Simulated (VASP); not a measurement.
# GaCo (Pm-3m) in VASP: notebook, part 2 of 2

VASP 6.6.1.

## (3) Single point, LDA, collinear spin, ferromagnetic start

File INCAR:

```
SYSTEM = GaCo
PREC     = Accurate       ! precision mode
ENCUT    = 600            ! plane-wave cutoff, eV
EDIFF    = 1E-6           ! SCF threshold, eV
ISMEAR   = 0              ! smearing method
SIGMA    = 0.05           ! smearing width, eV
LREAL    = .False.        ! projectors in reciprocal space
LASPH    = .True.         ! aspherical terms in the spheres
NELM     = 200            ! most SCF steps
ALGO     = Normal         ! electronic algorithm
ISIF     = 2              ! what is computed and relaxed
LWAVE    = .False.        ! write WAVECAR
LCHARG   = .False.        ! write CHGCAR
ISPIN    = 2              ! spin polarisation
MAGMOM   = 0 1.5          ! initial moments
LORBIT   = 11             ! projections on sites
LMAXMIX  = 4              ! l up to which the mixer works
NBANDS   = 22             ! bands
GGA_COMPAT= .False.
```

File KPOINTS:

```
Automatic mesh
0
Gamma
  12 12 12
  0 0 0
```

File POSCAR:

```
GaCo
1.0
    2.8831002815      0.0000000000      0.0000000000
    0.0000000000      2.8831002815      0.0000000000
    0.0000000000      0.0000000000      2.8831002815
Ga Co
1 1
Direct
    0.5000000000      0.5000000000      0.5000000000
    0.0000000000      0.0000000000      0.0000000000
```

Potentials or basis: VASP PAW LDA potentials, release 64 (Ga_d, Co).

On the command line:

```sh
$ cat potpaw_LDA.64/Ga_d/POTCAR potpaw_LDA.64/Co/POTCAR > POTCAR
$ mpirun -np 1 vasp_std > vasp.out
```

OUTCAR:

```text
SYSTEM = GaCo
   PREC = Accurate
   ENCUT = 600
   EDIFF = 1E-6
   ISMEAR = 0
   LREAL = .False.
   LASPH = .True.
   NELM = 200
   ISIF = 2
   ISPIN = 2
   LORBIT = 11

 ion  position               nearest neighbor table
   1  0.500  0.500  0.500-   2 2.50   2 2.50   2 2.50   2 2.50   2 2.50   2 2.50   2 2.50   2 2.50

   2  0.000  0.000  0.000-   1 2.50   1 2.50   1 2.50   1 2.50   1 2.50   1 2.50   1 2.50   1 2.50

  LATTYP: Found a simple cubic cell.
 ALAT       =     2.8831002815

  Lattice vectors:

 A1 = (   2.8831002815,   0.0000000000,   0.0000000000)
 A2 = (   0.0000000000,   2.8831002815,   0.0000000000)
 A3 = (   0.0000000000,   0.0000000000,   2.8831002815)

Analysis of symmetry for initial positions (statically):
=====================================================================
 Subroutine PRICEL returns:
 Original cell was already a primitive cell.

 Routine SETGRP: Setting up the symmetry group for a
 simple cubic supercell.

 Subroutine GETGRP returns: Found 48 space group operations
 (whereof 48 operations were pure point group operations)
 out of a pool of 48 trial point group operations.

The static configuration has the point symmetry O_h .

Analysis of symmetry for dynamics (positions and initial velocities):
=====================================================================
 Subroutine PRICEL returns:
 Original cell was already a primitive cell.

 Routine SETGRP: Setting up the symmetry group for a
 simple cubic supercell.

 Subroutine GETGRP returns: Found 48 space group operations
 (whereof 48 operations were pure point group operations)
 out of a pool of 48 trial point group operations.

The dynamic configuration has the point symmetry O_h .

Analysis of structural, dynamic, and magnetic symmetry:
=====================================================================
 Subroutine PRICEL returns:
 Original cell was already a primitive cell.

 Routine SETGRP: Setting up the symmetry group for a
 simple cubic supercell.

 Subroutine GETGRP returns: Found 48 space group operations
 (whereof 48 operations were pure point group operations)
 out of a pool of 48 trial point group operations.

The overall configuration has the point symmetry O_h .

 Subroutine INISYM returns: Found 48 space group operations
 (whereof 48 operations are pure point group operations),
 and found     1 'primitive' translations

----------------------------------------------------------------------------------------

                                     Primitive cell

  volume of cell :      23.9651

  direct lattice vectors                    reciprocal lattice vectors
     2.883100281  0.000000000  0.000000000     0.346848844  0.000000000  0.000000000
     0.000000000  2.883100281  0.000000000     0.000000000  0.346848844  0.000000000
     0.000000000  0.000000000  2.883100281     0.000000000  0.000000000  0.346848844

  length of vectors
     2.883100281  2.883100281  2.883100281     0.346848844  0.346848844  0.346848844

  position of ions in fractional coordinates (direct lattice)
     0.500000000  0.500000000  0.500000000
     0.000000000  0.000000000  0.000000000

  ion indices of the primitive-cell ions
   primitive index   ion index
                 1           1
                 2           2

[... 60 lines left out ...]
   NGXF,Y,Z  is equivalent  to a cutoff of  27.68, 27.68, 27.68 a.u.
 SYSTEM =  GaCo
   PREC   = accura    normal or accurate (medium, high low for compatibility)
   ISTART =      0    job   : 0-new  1-cont  2-samecut
   ICHARG =      2    charge: 1-file 2-atom 10-const
   ISPIN  =      2    spin polarized calculation?
   LNONCOLLINEAR =      F non collinear calculations
   LSORBIT =      F    spin-orbit coupling
   LASPH  =      T    aspherical Exc in radial PAW
   ENCUT  =  600.0 eV  44.10 Ry    6.64 a.u.   5.76  5.76  5.76*2*pi/ulx,y,z
   NELM   =    200;   NELMIN=  2; NELMDL= -5     # of ELM steps
   EDIFF  = 0.1E-05   stopping-criterion for ELM
   LREAL  =      F    real-space projection
   EDIFFG = 0.1E-04   stopping-criterion for IOM
   NSW    =      0    number of steps for IOM
   IBRION =     -1    ionic relax: 0-MD 1-quasi-New 2-CG
   NFREE  =      0    steps in history (QN), initial steepest desc. (CG)
   ISIF   =      2    stress and relaxation
   ISYM   =      2    0-nonsym 1-usesym 2-fastsym
   POTIM  = 0.5000    time-step for ionic-motion
   TEBEG  =    0.0;   TEEND  =   0.0 temperature during run
   PSTRESS=    0.0 pullay stress
   NELECT =      22.0000    total number of electrons
   NUPDOWN=      -1.0000    fix difference up-down
   EMIN   =  10.00;   EMAX   =-10.00  energy-range for DOS
   EFERMI =   0.00;   METHOD = LEGACY
   ISMEAR =     0;   SIGMA  =   0.05  broadening in eV -4-tet -1-fermi 0-gaus
   EFERMI_NEDOS =   21; number of points for ismear=-14 and -15
   IALGO  =     38    algorithm
   IMIX   =      4    mixing-type and parameters
     AMIX     =   0.40;   BMIX     =  1.00
     AMIX_MAG =   1.60;   BMIX_MAG =  1.00
  volume/ion in A,a.u.               =      11.98        80.86
  Fermi-wavevector in a.u.,A,eV,Ry     =   1.591070  3.006686 34.443203  2.531504
  Thomas-Fermi vector in A             =   2.689667
   LORBIT       =     11    0 simple, 1 ext, 2 COOP (PROOUT), +10 PAW based schemes
   GGA     = CA    functional components
   LHFCALC =     F    Hartree Fock is set to
   AEXX    =    0.0000 exact exchange contribution
   IVDW    =     0    specifies the selected vdW correction
   LEPSILON=     F    determine dielectric tensor
   LRPA    =     F    only Hartree local field effects (RPA)
 spin polarized calculation
 Gauss-broadening in eV      SIGMA  =   0.05
  energy-cutoff  :      600.00
  volume of cell :       23.97
 maximum number of plane-waves:       840
 NGX is ok and might be reduce to    24

 number of electron      22.0000019 magnetization       0.0023210

 Free energy of the ion-electron system (eV)
  ---------------------------------------------------
  ext. energy  EPLUGINS =         0.00000000
  ---------------------------------------------------
  free energy    TOTEN  =       -12.45326719 eV

  energy without entropy =      -12.45149117  energy(sigma->0) =      -12.45237918

 E-fermi :   9.4443     XC(G=0): -13.5085

 val. band max:        9.4317099397   @ k =   0.4167   0.4167   0.0833
 cond. band min:       9.4519234842   @ k =   0.5000   0.4167   0.1667
 fundamental gap:      0.0202135446
 Fermi energy:         9.4443369427

 spin component 1

 k-point     1 :       0.0000    0.0000    0.0000
  band No.  band energies     occupation
      1      -5.7871      1.00000
      2      -5.7871      1.00000
      3      -5.4492      1.00000
      4      -5.4492      1.00000
      5      -5.4492      1.00000
      6      -2.5745      1.00000
[... 589 lines left out ...]
     21      32.2650      0.00000
     22      33.8215      0.00000

 [... further k-points ...]

 spin component 2

 k-point     1 :       0.0000    0.0000    0.0000
  band No.  band energies     occupation
      1      -5.7871      1.00000
      2      -5.7871      1.00000
      3      -5.4492      1.00000
      4      -5.4492      1.00000
      5      -5.4492      1.00000
      6      -2.5745      1.00000
[... 589 lines left out ...]
     21      32.2653      0.00000
     22      33.8216      0.00000

 [... further k-points ...]
[... 5 lines left out ...]
  --------------------------------------------------------------------------------------
  -------------------------------------------------------------------------------------
  Total       -2.0671478     -2.0671478     -2.0671478     -0.0000000      0.0000000     -0.0000000
  in kB     -138.1983539   -138.1983539   -138.1983539     -0.0000000      0.0000000     -0.0000000
  external PRESSURE =    -138.1983539 kB  Pullay stress =       0.0000000 kB

 VOLUME and BASIS-vectors are now :
 -----------------------------------------------------------------------------
  energy-cutoff  :      600.00
  volume of cell :       23.97
      direct lattice vectors                 reciprocal lattice vectors
     2.883100281  0.000000000  0.000000000     0.346848844  0.000000000  0.000000000
     0.000000000  2.883100281  0.000000000     0.000000000  0.346848844  0.000000000
     0.000000000  0.000000000  2.883100281     0.000000000  0.000000000  0.346848844

 POSITION                                       TOTAL-FORCE (eV/Angst)
 -----------------------------------------------------------------------------------
      1.44155      1.44155      1.44155         0.000000      0.000000      0.000000
      0.00000      0.00000      0.00000         0.000000      0.000000      0.000000
 -----------------------------------------------------------------------------------
    total drift:                                0.000000      0.000000     -0.000000

  FREE ENERGIE OF THE ION-ELECTRON SYSTEM (eV)
  ---------------------------------------------------
  free  energy   TOTEN  =       -12.4532671934 eV

  energy  without entropy=      -12.4514911689  energy(sigma->0) =      -12.45237918

 total charge

# of ion       s       p       d       tot
------------------------------------------
    1        0.858   0.885  10.049  11.792
    2        0.385   0.445   7.525   8.356
--------------------------------------------------
tot          1.243   1.330  17.575  20.148

 magnetization (x)

# of ion       s       p       d       tot
------------------------------------------
    1       -0.000  -0.000  -0.000  -0.000
    2        0.000  -0.000   0.002   0.002
--------------------------------------------------
tot         -0.000  -0.000   0.002   0.002
```

It took 2 min on 1 thread of Intel Xeon 8481C, shared host; peak memory 0.2 GiB.

Results:

- Free energy: -12.4533 eV
- Pressure: -13.8 GPa
- Band gap on the k mesh: zero (filled and empty bands overlap)
- Net moment: 0.00 μB per cell
- Valence electrons inside the program's atomic spheres: Ga 11.79; Co 8.36

Levels at points of the mesh, in eV from the Fermi level:
Spin up:
```csv
k point,band 8,band 9,band 10,band 11,band 12,band 13,band 14,band 15
"(0.00, 0.00, 0.00)",-2.55,-0.72,-0.72,-0.72,5.14,5.14,5.14,11.15
"(0.50, 0.00, 0.00)",-2.33,-1.73,-1.73,-0.71,0.07,10.51,10.51,11.74
"(0.50, 0.50, 0.00)",-3.06,-2.46,-1.20,-1.20,-0.28,2.21,3.14,11.34
"(0.50, 0.50, 0.50)",-4.05,-0.24,-0.24,0.47,3.91,3.91,3.91,4.79
```
Spin down:
```csv
k point,band 7,band 8,band 9,band 10,band 11,band 12,band 13,band 14,band 15,band 16
"(0.00, 0.00, 0.00)",-2.55,-2.55,-0.72,-0.72,-0.72,5.14,5.14,5.14,11.15,11.15
"(0.50, 0.00, 0.00)",-6.80,-2.33,-1.73,-1.73,-0.71,0.07,10.51,10.51,11.74,12.60
"(0.50, 0.50, 0.00)",-3.06,-3.06,-2.46,-1.20,-1.20,-0.28,2.21,3.15,11.34,15.17
"(0.50, 0.50, 0.50)",-4.05,-4.05,-0.24,-0.24,0.47,3.91,3.91,3.91,4.79,4.79
```

Caveat: the cell stands under tension; the moments typed at the start vanished in this run.

The gap in the log of VASP goes by the Fermi energy; the results here count the filled bands.